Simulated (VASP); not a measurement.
# CaSiN (P4/mmm) in VASP: notebook, part 2 of 2

VASP 6.6.1. The steps go on from the part before.

### 4 Single point, PBE, collinear spin, ferromagnetic start

This run uses another cell than the first one, of 26.21 Å³/atom.

File INCAR:

```
SYSTEM = CaSiN
PREC = Accurate
ENCUT = 600
EDIFF = 1E-6
ISMEAR = 0
SIGMA = 0.1
LREAL = .False.
LASPH = .True.
NELM = 200
ALGO = Normal
ISIF = 2
LWAVE = .False.
LCHARG = .True.
ISPIN = 2
MAGMOM = 0 0 1
LORBIT = 11
GGA = PE
LELF = .True.
LVHAR = .True.
NBANDS = 20
GGA_COMPAT = .False.
```

File KPOINTS:

```
regular mesh
0
Gamma
  4 4 4
  0 0 0
```

File POSCAR:

```
CaSiN
1.0
    4.2901797245      0.0000000000      0.0000000000
    0.0000000000      4.2901797245      0.0000000000
    0.0000000000      0.0000000000      4.2712782292
Ca Si N
1 1 1
Direct
    0.5000000000      0.5000000000      0.0000000000
    0.0000000000      0.0000000000      0.0000000000
    0.5000000000      0.5000000000      0.5000000000
```

Potentials or basis: VASP PAW PBE potentials, release 64 (Ca_sv, Si, N).

On the command line:

```bash
> cat potpaw_PBE.64/Ca_sv/POTCAR potpaw_PBE.64/Si/POTCAR potpaw_PBE.64/N/POTCAR > POTCAR
> mpirun -np 1 vasp_std > vasp.out
```

OUTCAR:

```text
SYSTEM = CaSiN
   PREC = Accurate
   ENCUT = 600
   EDIFF = 1E-6
   ISMEAR = 0
   LREAL = .False.
   LASPH = .True.
   NELM = 200
   ISIF = 2
   ISPIN = 2
   LORBIT = 11
   GGA = PE

 ion  position               nearest neighbor table
   1  0.500  0.500  0.000-   3 2.14   3 2.14   2 3.03   2 3.03   2 3.03   2 3.03
   2  0.000  0.000  0.000-   1 3.03   1 3.03   1 3.03   1 3.03
   3  0.500  0.500  0.500-   1 2.14   1 2.14

  LATTYP: Found a simple tetragonal cell.
 ALAT       =     4.2901797245
 C/A-ratio  =     0.9955942416

  Lattice vectors:

 A1 = (   4.2901797245,   0.0000000000,   0.0000000000)
 A2 = (   0.0000000000,   4.2901797245,   0.0000000000)
 A3 = (   0.0000000000,   0.0000000000,   4.2712782292)

Analysis of symmetry for initial positions (statically):
=====================================================================
 Subroutine PRICEL returns:
 Original cell was already a primitive cell.

 Routine SETGRP: Setting up the symmetry group for a
 simple tetragonal supercell.

 Subroutine GETGRP returns: Found 16 space group operations
 (whereof 16 operations were pure point group operations)
 out of a pool of 16 trial point group operations.

The static configuration has the point symmetry D_4h.

Analysis of symmetry for dynamics (positions and initial velocities):
=====================================================================
 Subroutine PRICEL returns:
 Original cell was already a primitive cell.

 Routine SETGRP: Setting up the symmetry group for a
 simple tetragonal supercell.

 Subroutine GETGRP returns: Found 16 space group operations
 (whereof 16 operations were pure point group operations)
 out of a pool of 16 trial point group operations.

The dynamic configuration has the point symmetry D_4h.

Analysis of structural, dynamic, and magnetic symmetry:
=====================================================================
[... 151 lines left out ...]
  ---------------------------------------------------
  free energy    TOTEN  =       -10.90820155 eV

  energy without entropy =      -10.88902195  energy(sigma->0) =      -10.89861175

 E-fermi :   0.8982     XC(G=0):  -8.1481

 val. band max:        0.8889959974   @ k =   0.2500   0.2500   0.0000
 cond. band min:       0.9040401519   @ k =   0.5000   0.2500   0.5000
 fundamental gap:      0.0150441545
 Fermi energy:         0.8981969946

 spin component 1

 k-point     1 :       0.0000    0.0000    0.0000
  band No.  band energies     occupation
      1     -37.6372      1.00000
      2     -18.8230      1.00000
      3     -18.8230      1.00000
      4     -18.7417      1.00000
      5     -10.9374      1.00000
      6      -6.1126      1.00000
[... 390 lines left out ...]
      6      -5.2369      1.00000
[... 12 lines left out ...]
     19      10.2024      0.00000
     20      13.1011      0.00000
 Fermi energy:         0.8981969946

 spin component 2

 k-point     1 :       0.0000    0.0000    0.0000
  band No.  band energies     occupation
      1     -37.6372      1.00000
      2     -18.8229      1.00000
      3     -18.8229      1.00000
      4     -18.7417      1.00000
      5     -10.9358      1.00000
      6      -6.1124      1.00000
[... 403 lines left out ...]
     19      10.2022      0.00000
     20      13.1013      0.00000

------------------------ aborting loop because EDIFF is reached ----------------------------------------

  FORCE on cell =-STRESS in cart. coord.  units (eV):
  Direction    XX          YY          ZZ          XY          YZ          ZX
  --------------------------------------------------------------------------------------
  -------------------------------------------------------------------------------------
  Total        0.0768542      0.0768542      0.3111007      0.0000000      0.0000000     -0.0000000
  in kB        1.5662799      1.5662799      6.3401977      0.0000000      0.0000000     -0.0000000
  external PRESSURE =       3.1575858 kB  Pullay stress =       0.0000000 kB

 VOLUME and BASIS-vectors are now :
 -----------------------------------------------------------------------------
  energy-cutoff  :      600.00
  volume of cell :       78.62
      direct lattice vectors                 reciprocal lattice vectors
     4.290179724  0.000000000  0.000000000     0.233090468  0.000000000  0.000000000
     0.000000000  4.290179724  0.000000000     0.000000000  0.233090468  0.000000000
     0.000000000  0.000000000  4.271278229     0.000000000  0.000000000  0.234121953

 POSITION                                       TOTAL-FORCE (eV/Angst)
 -----------------------------------------------------------------------------------
      2.14509      2.14509      0.00000         0.000000      0.000000      0.000000
      0.00000      0.00000      0.00000         0.000000      0.000000      0.000000
      2.14509      2.14509      2.13564         0.000000      0.000000      0.000000
 -----------------------------------------------------------------------------------
    total drift:                                0.000000      0.000000     -0.000000

  FREE ENERGIE OF THE ION-ELECTRON SYSTEM (eV)
  ---------------------------------------------------
  free  energy   TOTEN  =       -10.9082015548 eV

  energy  without entropy=      -10.8890219541  energy(sigma->0) =      -10.89861175

 total charge

# of ion       s       p       d       tot
------------------------------------------
    1        2.066   5.857   0.417   8.340
    2        0.926   0.594   0.000   1.520
    3        1.329   2.134   0.000   3.462
--------------------------------------------------
tot          4.321   8.584   0.417  13.322

 magnetization (x)

# of ion       s       p       d       tot
------------------------------------------
    1        0.000   0.000   0.000   0.000
    2        0.000   0.000   0.000   0.000
    3        0.000   0.001   0.000   0.001
--------------------------------------------------
tot          0.000   0.001   0.000   0.001
```

stdout:

```text
POSCAR found type information on POSCAR CaSiN
 POSCAR found :  3 types and       3 ions
 scaLAPACK will be used
 LDA part: xc-table for (Slater+PW92), standard interpolation
 POSCAR, INCAR and KPOINTS ok, starting setup
 FFT: planning ... GRIDC
 FFT: planning ... GRID_SOFT
 FFT: planning ... GRID
 WAVECAR not read
 entering main loop
```

Run time: 100 s. Hardware: 1 thread of Intel Xeon 8481C, shared host; peak memory 0.27 GiB.

Results:

```
Free energy                                           : -10.9082 eV
Pressure                                              : 0.3 GPa
Net moment                                            : 0.00 μB per cell
Valence electrons inside the program's atomic spheres : Ca 8.34; Si 1.52; N 3.46
```

Levels at points of the mesh, in eV from the Fermi level:
Spin up:
| k point | band 8 | band 9 | band 10 | band 11 | band 12 | band 13 |
| --- | --- | --- | --- | --- | --- | --- |
| (0.00, 0.00, 0.00) | -0.35 | 0.17 | 1.56 | 1.56 | 1.90 | 2.63 |
| (0.50, 0.00, 0.00) | -0.26 | 0.03 | 0.27 | 0.54 | 1.34 | 6.02 |
| (0.50, 0.50, 0.00) | -1.63 | 0.61 | 0.99 | 0.99 | 1.93 | 4.85 |
| (0.00, 0.00, 0.50) | -0.55 | -0.55 | -0.46 | 1.24 | 1.24 | 3.00 |
| (0.50, 0.00, 0.50) | -1.95 | -0.92 | -0.45 | 0.48 | 1.34 | 5.33 |
| (0.50, 0.50, 0.50) | -1.13 | -1.13 | -0.38 | -0.38 | 0.14 | 5.07 |
Spin down:
```tsv
k point	band 8	band 9	band 10	band 11	band 12	band 13
(0.00, 0.00, 0.00)	-0.35	0.17	1.57	1.57	1.90	2.63
(0.50, 0.00, 0.00)	-0.26	0.03	0.27	0.54	1.34	6.02
(0.50, 0.50, 0.00)	-1.63	0.61	0.99	0.99	1.93	4.85
(0.00, 0.00, 0.50)	-0.55	-0.55	-0.46	1.24	1.24	3.00
(0.50, 0.00, 0.50)	-1.95	-0.92	-0.45	0.48	1.34	5.33
(0.50, 0.50, 0.50)	-1.13	-1.13	-0.38	-0.38	0.14	5.07
```

Caveat: the k points lie up to 0.37 Å⁻¹ apart.

### 5 Overview

| task | spin | cell | gap on the mesh (eV) | pressure (GPa) | moment (μB) |
| --- | --- | --- | --- | --- | --- |
| single point | collinear, ferromagnetic start | a = 3.869, b = 3.869, c = 3.818 Å, 3 atoms | none | 20.8 | 0.00 |
| relaxation of cell and atoms | off | relaxed from a = 3.869, b = 3.869, c = 3.818 Å, 3 atoms | none | 0.0 | - |
| single point | collinear, ferromagnetic start | a = 4.290, b = 4.290, c = 4.271 Å, 3 atoms | none | 0.3 | 0.00 |

Alike in all rows: level PBE; potentials or basis VASP PAW PBE potentials, release 64 (Ca_sv, Si, N); k mesh 4 × 4 × 4; cutoff (eV) 600; smearing gaussian 0.1 eV.

Caveats: all runs use coarse meshes; the volume moved by over 15 % at a fixed basis, so the end points are rough (at least some runs); an odd number of electrons without spin polarisation forces a metal (at least some runs); a magnetic or distorted state may lie lower (at least some runs).

Total energies depend on the potentials used, so only differences within one code and one set of settings carry meaning.

The gap in the log of VASP goes by the Fermi energy; the results here count the filled bands.